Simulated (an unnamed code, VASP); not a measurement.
**Two plane-wave programs on Mg3O2**

```
CELL_PARAMETERS angstrom
-2.01491 2.36552 4.06010
2.01491 -2.36552 4.06010
2.01491 2.36552 -4.06010
ATOMIC_POSITIONS crystal
Mg 0.24483 0.74483 0.50000
Mg 0.75517 0.25517 0.50000
Mg 0.00000 0.50000 0.50000
O 0.50000 0.50000 0.00000
O 0.50000 0.00000 0.50000
```

Alike in both runs: task relaxation of cell and atoms; functional PBE; k mesh 5 × 5 × 5; occupations gaussian, width 0.2 eV; no spin polarisation.

|  | VASP | unnamed code |
| --- | --- | --- |
| version | VASP 6.6.1 | unnamed code |
| potentials or method | VASP PAW PBE potentials, release 64 (Mg, O), cutoff 600 eV | scalar-relativistic, plane waves, PAW |
| valence electrons in the cell | 18 | 42 |

|  | VASP | unnamed code | unnamed code less VASP |
| --- | --- | --- | --- |
| gap on the k mesh at the Fermi level, each at its own relaxed structure (eV) | none | none | - |
| relaxed volume (Å³/atom) | 18.96 | 19.91 | +0.947 |
| relaxed cell length with the largest relative difference (Å) | 6.145 | 6.307 | +0.1617 |

A gap of «none» marks a metal or a gap that the smearing closes. VASP's potentials hold 18 valence electrons a cell and the unnamed code's 42, so a difference there can come from the potentials and not from the codes.

The k mesh is coarse, so the values compare programs but aren't converged. Noted on VASP's run: the volume moved by over 15 %.

How long it took:

- unnamed code: 98 s of wall time on 1 thread of an AMD EPYC (Zen 3), started by `dft run input.yaml --threads 1 --pin off --max-ram 2560MiB --backend cpu --events-out ev --progress --plain --runs-dir out`.

Each run was timed once on a host shared with other jobs, which can slow it. The unnamed code's time covers its whole relaxation, of 16 steps. The unnamed code was a development build.
